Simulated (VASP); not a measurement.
Write the native input for VASP 6.6.1 that does the following.

```
Task                   : relaxation of cell and atoms
Functional             : PBE
Dispersion             : D3(BJ)
Potentials or basis    : VASP PAW PBE potentials, release 64 (Ti_sv, N)
Cutoff                 : 600 eV
k mesh                 : 18 × 18 × 18
Occupations            : gaussian, width 0.1 eV
Spin                   : no spin polarisation
Dipole correction      : no
Further INCAR settings : ALGO = Normal; EDIFF = 1e-07; IBRION = 2; EDIFFG = -0.002; NSW = 100; ISIF = 3
```

The structure of TiN lies in POSCAR:

```
TiN
1.0
    0.0000000000      2.1190000000      2.1190000000
    2.1190000000      0.0000000000      2.1190000000
    2.1190000000      2.1190000000      0.0000000000
Ti N
1 1
Direct
    0.0000000000      0.0000000000      0.0000000000
    0.5000000000      0.5000000000      0.5000000000
```

The input as run:

INCAR

```
PREC = Accurate
ENCUT = 600
EDIFF = 1E-7
ISMEAR = 0
SIGMA = 0.1
LREAL = F
LASPH = T
NELM = 120
ALGO = Normal
ISIF = 3
LWAVE = F
LCHARG = F
GGA = PE
IVDW = 12
IBRION = 2
NSW = 100
EDIFFG = -0.002
GGA_COMPAT = F
NELMIN = 4
```

KPOINTS

```
Automatic mesh
0
Gamma
  18 18 18
```

Potentials or basis: VASP PAW PBE potentials, release 64 (Ti_sv, N).

Run with:

```sh
$ cat potpaw_PBE.64/Ti_sv/POTCAR potpaw_PBE.64/N/POTCAR > POTCAR
$ mpirun -np 1 vasp_std > vasp.out
```

Results of the run:

The relaxed volume is 9.31 Å³/atom. The relaxed cell is a = 2.975 Å, b = 2.975 Å, c = 2.975 Å, α = 60.00°, β = 60.00°, γ = 60.00°. The space group after relaxing (to 0.1 Å) is Fm-3m (No. 225), the energy gained by relaxing is 4.0 meV/atom and the ionic steps are 3. The pressure after relaxing is 0.0 GPa, the band gap on the k mesh is zero (an odd number of electrons rules out a gap without spin polarisation) and the dispersion energy per atom is -0.480 eV.

Caveat: an odd number of electrons without spin polarisation forces a metal; a magnetic or distorted state may lie lower.

It took 2.1 min on 1 thread of Intel Xeon 8481C, with other jobs on the host, peak memory 0.2 GiB.
